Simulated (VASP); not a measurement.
Here is a VASP 6.6.1 calculation.

INCAR

```
PREC     = Accurate       # precision mode
ENCUT    = 500            # plane-wave cutoff, eV
EDIFF    = 1E-6           # SCF threshold, eV
ISMEAR   = 0              # smearing method
SIGMA    = 0.1            # smearing width, eV
LREAL    = F              # projectors in reciprocal space
LASPH    = T              # aspherical terms in the spheres
NELM     = 200            # most SCF steps
ALGO     = Normal         # electronic algorithm
ISIF     = 2              # what is computed and relaxed
LWAVE    = F              # write WAVECAR
LCHARG   = F              # write CHGCAR
GGA      = PE             # functional
NBANDS   = 25             # bands
GGA_COMPAT= F            
LMAXMIX  = 6              # l up to which the mixer works
```

Contents of KPOINTS:

```
Automatic mesh
0
Gamma
  6 6 4
```

The input POSCAR:

```
Dy3Br
1.0
    5.3709812882     -0.0000000030      0.0000000000
   -2.6854906415      4.6514062404      0.0000000000
    0.0000000000      0.0000000000      5.2448407842
Dy Br
3 1
Direct
    0.3333333333      0.6666666667      0.0000000000
    0.6666666667      0.3333333333      0.0000000000
    0.0000000000      0.0000000000      0.5000000000
    0.0000000000      0.0000000000      0.0000000000
```

Potentials or basis: VASP PAW PBE potentials, release 64 (Dy_3, Br), 4f in core.

Command:

```bash
$ cat potpaw_PBE.64/Dy_3/POTCAR potpaw_PBE.64/Br/POTCAR > POTCAR
$ mpirun -np 1 vasp_std > vasp.out
```

Task: Predict the pressure.

Result: 0.2 GPa.

Task: Predict the band gap on the k mesh.

Result: Zero (bands 17 and 18 overlap by 0.63 eV).

Stress tensor (GPa, compression positive):
```
0.16 0.00 0.00
0.00 0.16 0.00
0.00 0.00 0.38
```

Caveat: spin-orbit coupling is left out, which moves the levels of the heavy elements; the 4f electrons are frozen in the core, so they carry no moment and show no levels; the run has no spin polarisation. Spin polarisation is off, so any magnetic state and its effect on volume and gap are missing.

Cost: the PBE single point behind this (4 atoms in its input) took 28 s of wall time on one MPI rank of Intel Xeon 6975P-C (Granite Rapids). The host was shared, so the time is rough.
